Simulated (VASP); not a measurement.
# ScAs4 (I4/m) in VASP: further runs, part 2 of 2

VASP 6.6.1. Earlier steps stand in the parts before.

## 4. Relaxation of cell and atoms, PBE

Contents of INCAR:

```
SYSTEM = ScAs4
  ALGO = Normal
  EDIFF = 1E-7
  EDIFFG = -0.01
  ENCUT = 500
  GGA = PE
  GGA_COMPAT = .FALSE.
  IBRION = 2
  ISIF = 3
  ISMEAR = 0
  LASPH = .TRUE.
  LCHARG = .FALSE.
  LREAL = .FALSE.
  LWAVE = .FALSE.
  NELM = 120
  NELMIN = 4
  NSW = 100
  PREC = Accurate
  SIGMA = 0.1
```

Contents of KPOINTS:

```
k-points
0
G
  12 12 12
  0 0 0
```

Contents of POSCAR:

```
ScAs4
1.0
   -3.6992780674      3.6992780674      1.8303566342
    3.6992780674     -3.6992780674      1.8303566342
    3.6992780674      3.6992780674     -1.8303566342
Sc As
1 4
Direct
    0.0000000000      0.0000000000      0.0000000000
    0.3551908958      0.1985172517      0.5537081476
    0.6448091042      0.8014827483      0.4462918524
    0.8014827483      0.3551908958      0.1566736441
    0.1985172517      0.6448091042      0.8433263559
```

Potentials or basis: VASP PAW PBE potentials, release 64 (Sc_sv, As).

Run with:

```
cat potpaw_PBE.64/Sc_sv/POTCAR potpaw_PBE.64/As/POTCAR > POTCAR
mpirun -np 1 vasp_std > vasp.out
```

OUTCAR:

```text
SYSTEM = ScAs4
   EDIFF = 1E-7
   EDIFFG = -0.01
   ENCUT = 500
   GGA = PE
   IBRION = 2
   ISIF = 3
   ISMEAR = 0
   LASPH = .TRUE.
   LREAL = .FALSE.
   NELM = 120
   NELMIN = 4
   NSW = 100
   PREC = Accurate

 ion  position               nearest neighbor table
   1  0.000  0.000  0.000-   4 3.01   5 3.01   2 3.01   3 3.01   3 3.08   2 3.08   3 3.08   2 3.08
                             5 3.08   4 3.08   5 3.08   4 3.08
   2  0.355  0.199  0.554-   3 2.52   3 2.52   1 3.01   1 3.08   1 3.08
   3  0.645  0.801  0.446-   2 2.52   2 2.52   1 3.01   1 3.08   1 3.08
   4  0.801  0.355  0.157-   5 2.52   5 2.52   1 3.01   1 3.08   1 3.08
   5  0.199  0.645  0.843-   4 2.52   4 2.52   1 3.01   1 3.08   1 3.08

  LATTYP: Found a body centered tetragonal cell.
 ALAT       =     7.3985561348
 C/A-ratio  =     0.4947875236

  Lattice vectors:

 A1 = (  -3.6992780674,   3.6992780674,   1.8303566342)
 A2 = (   3.6992780674,  -3.6992780674,   1.8303566342)
 A3 = (   3.6992780674,   3.6992780674,  -1.8303566342)

Analysis of symmetry for initial positions (statically):
=====================================================================
[... 185 lines left out ...]
  --------------------------------------------------------------------------------------
  -------------------------------------------------------------------------------------
  Total        0.2824433      0.2824433      0.0384014      0.0000005      0.0000000      0.0000000
  in kB        4.5166055      4.5166055      0.6140838      0.0000075      0.0000000      0.0000000
  external PRESSURE =       3.2157649 kB  Pullay stress =       0.0000000 kB
[... 143 lines left out ...]
--------------------------------------- Ionic step        5  -------------------------------------------

 number of electron      31.0000001 magnetization

 Free energy of the ion-electron system (eV)
  ---------------------------------------------------
  ext. energy  EPLUGINS =         0.00000000
  ---------------------------------------------------
  free energy    TOTEN  =       -26.58126174 eV

  energy without entropy =      -26.56797555  energy(sigma->0) =      -26.57461865

 E-fermi :   5.5289     XC(G=0): -10.4697

 val. band max:        5.5265793687   @ k =   0.3333   0.0833   0.0000
 cond. band min:       5.5304626227   @ k =  -0.2500  -0.4167   0.0833
 fundamental gap:      0.0038832540
 Fermi energy:         5.5288526747

 k-point     1 :       0.0000    0.0000    0.0000
  band No.  band energies     occupation
      1     -44.4007      2.00000
      2     -23.0486      2.00000
      3     -23.0486      2.00000
      4     -22.9388      2.00000
      5      -8.5505      2.00000
      6      -6.3489      2.00000
[... 505 lines left out ...]
      6      -6.3057      2.00000
[... 11 lines left out ...]
     18       7.7094      0.00000
     19       7.7865      0.00000

 [... further k-points ...]

------------------------ aborting loop because EDIFF is reached ----------------------------------------

  FORCE on cell =-STRESS in cart. coord.  units (eV):
  Direction    XX          YY          ZZ          XY          YZ          ZX
  --------------------------------------------------------------------------------------
  -------------------------------------------------------------------------------------
  Total       -0.0085252     -0.0085252      0.0049811      0.0000004     -0.0000000      0.0000000
  in kB       -0.1361131     -0.1361131      0.0795277      0.0000067     -0.0000000      0.0000000
  external PRESSURE =      -0.0642328 kB  Pullay stress =       0.0000000 kB
[... 20 lines left out ...]
  FREE ENERGIE OF THE ION-ELECTRON SYSTEM (eV)
  ---------------------------------------------------
  free  energy   TOTEN  =       -26.5812617420 eV

  energy  without entropy=      -26.5679755498  energy(sigma->0) =      -26.57461865

 reached required accuracy - stopping structural energy minimisation
```

OSZICAR:

```text
N       E                     dE             d eps       ncg     rms          rms(c)
DAV:   1     0.247347987304E+03    0.24735E+03   -0.12354E+04  9196   0.141E+03
DAV:   2     0.532832719253E+01   -0.24202E+03   -0.23753E+03  9498   0.404E+02
DAV:   3    -0.266517732647E+02   -0.31980E+02   -0.30387E+02 14584   0.110E+02
[... 42 lines left out ...]
DAV:   3    -0.265812712013E+02    0.30238E-04   -0.12215E-04 15141   0.815E-02    0.208E-02
DAV:   4    -0.265812613898E+02    0.98116E-05   -0.36775E-05 15447   0.702E-02    0.688E-03
DAV:   5    -0.265812616583E+02   -0.26854E-06   -0.13395E-06 12918   0.110E-02    0.199E-03
DAV:   6    -0.265812617761E+02   -0.11777E-06   -0.95864E-08  6913   0.307E-03    0.536E-04
DAV:   7    -0.265812617420E+02    0.34094E-07   -0.22426E-08  6590   0.283E-03
   5 F= -.26581262E+02 E0= -.26574619E+02  d E =-.430109E-03
```

Run time: 30 min. Hardware: 1 thread of Oxide Virtual Turin-like, shared host; peak memory 0.54 GiB.

What came out:

* Free energy: -26.5813 eV
* Relaxed volume: 20.07 Å³/atom
* Relaxed cell: a = 5.551 Å, b = 5.551 Å, c = 5.551 Å, α = 96.21°, β = 96.21°, γ = 141.59°
* Space group after relaxing (to 0.1 Å): I4/m (No. 87)
* Energy gained by relaxing: 0.4 meV/atom
* Ionic steps: 5
* Pressure after relaxing: 0.0 GPa
* Largest force after relaxing: 0.004 eV/Å
* Band gap on the k mesh: zero (an odd number of electrons rules out a gap without spin polarisation)

Forces on the atoms (eV/Å):
```
Sc   0.000  0.000  0.000
As  -0.002  0.003  0.000
As   0.002 -0.003  0.000
As   0.003  0.002  0.000
As  -0.003 -0.002  0.000
```

Step by step:
| step | energy change (eV) | largest force (eV/Å) | pressure (GPa) | volume (Å³) |
| --- | --- | --- | --- | --- |
| 1 | 0.0000 | 0.0985 | 0.32 | 100.19 |
| 2 | -0.0013 | 0.0088 | -0.30 | 100.78 |
| 3 | -0.0014 | 0.0221 | -0.17 | 100.66 |
| 4 | -0.0017 | 0.0097 | -0.06 | 100.45 |
| 5 | -0.0018 | 0.0041 | -0.01 | 100.35 |

Final structure:
```
CELL_PARAMETERS angstrom
-3.70681 3.70681 1.82581
3.70681 -3.70681 1.82581
3.70681 3.70681 -1.82581
ATOMIC_POSITIONS crystal
Sc 0.00000 0.00000 0.00000
As 0.35579 0.19790 0.55369
As 0.64421 0.80210 0.44631
As 0.80210 0.35579 0.15789
As 0.19790 0.64421 0.84211
```

Caveat: an odd number of electrons without spin polarisation forces a metal; a magnetic or distorted state may lie lower.

## 5. Overview

```tsv
task	spin	cell	k mesh	gap on the mesh (eV)	pressure (GPa)	largest force (eV/Å)
single point	collinear	a = 5.543 Å, angles 96.3, 96.3, 141.4°, 5 atoms, atomic positions A	6 × 6 × 6	none	0.3	0.05
single point	off	a = 5.549 Å, angles 96.2, 96.2, 141.6°, 5 atoms, atomic positions B	12 × 12 × 12	none	0.2	0.05
relaxation of cell and atoms	off	relaxed from a = 5.543 Å, angles 96.3, 96.3, 141.4°, 5 atoms, atomic positions A	12 × 12 × 12	none	0.0	-
```

Alike in all rows: level PBE; potentials or basis VASP PAW PBE potentials, release 64 (Sc_sv, As); cutoff (eV) 500; smearing gaussian 0.1 eV.

Caveats: an odd number of electrons without spin polarisation forces a metal (at least some runs); a magnetic or distorted state may lie lower (at least some runs).

Total energies depend on the potentials used, so only differences within one code and one set of settings carry meaning.
